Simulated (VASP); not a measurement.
Input of a VASP 6.6.1 run:

INCAR

```
PREC     = Accurate       # precision mode
ENCUT    = 400            # plane-wave cutoff, eV
EDIFF    = 1E-6           # SCF threshold, eV
ISMEAR   = 1              # smearing method
SIGMA    = 0.1            # smearing width, eV
LREAL    = F              # projectors in reciprocal space
LASPH    = T              # aspherical terms in the spheres
NELM     = 120            # most SCF steps
ALGO     = Normal         # electronic algorithm
ISIF     = 2              # what is computed and relaxed
LWAVE    = F              # write WAVECAR
LCHARG   = F              # write CHGCAR
LDIPOL   = T            
IDIPOL   = 3            
DIPOL    = 0.5 0.5 0.508
GGA      = PS             # functional
NBANDS   = 40             # bands
GGA_COMPAT= F            
NELMDL   = -8
```

File KPOINTS:

```
Automatic mesh
0
Gamma
  8 8 1
```

The input POSCAR:

```
Zr3MoS2
1.0
    3.1406560129      0.0000000000      0.0000000000
   -1.5703280064      2.7198878918      0.0000000000
    0.0000000000      0.0000000000     25.4260974251
Zr S Mo
3 2 1
Direct
    0.3333333333      0.6666666667      0.2753076842
    0.6666666667      0.3333333333      0.3724659667
    0.3333333333      0.6666666667      0.4756070561
    0.3333333333      0.6666666667      0.5793245651
    0.3333333333      0.6666666667      0.7033932432
    1.0000000000      0.0000000000      0.6423148314
```

Potentials or basis: VASP PAW PBE potentials, release 64 (Zr_sv, S, Mo_sv).

The run is started by

```console
$ cat potpaw_PBE.64/Zr_sv/POTCAR potpaw_PBE.64/S/POTCAR potpaw_PBE.64/Mo_sv/POTCAR > POTCAR
$ mpirun -np 1 vasp_std > vasp.out
```

Question: Estimate the largest force.

Answer: 0.013 eV/Å.

Question: What does it give for the band gap on the k mesh?

Answer: Zero (bands 31 and 32 overlap by 1.18 eV).

Forces in eV/Å, atoms in the order of the input:
```
Zr   0.000  0.000 -0.005
Zr   0.000  0.000  0.000
Zr   0.000  0.000 -0.013
S    0.000  0.000  0.000
S    0.000  0.000  0.012
Mo   0.000  0.000  0.007
```

Caveat: the PAW data sets were made with another functional, which shifts forces and pressure a little.

The PBEsol single point behind this (6 atoms in its input) needed 5 min (wall time) on one MPI rank of Intel Xeon 8481C. The host was shared with other jobs, which can slow a run.
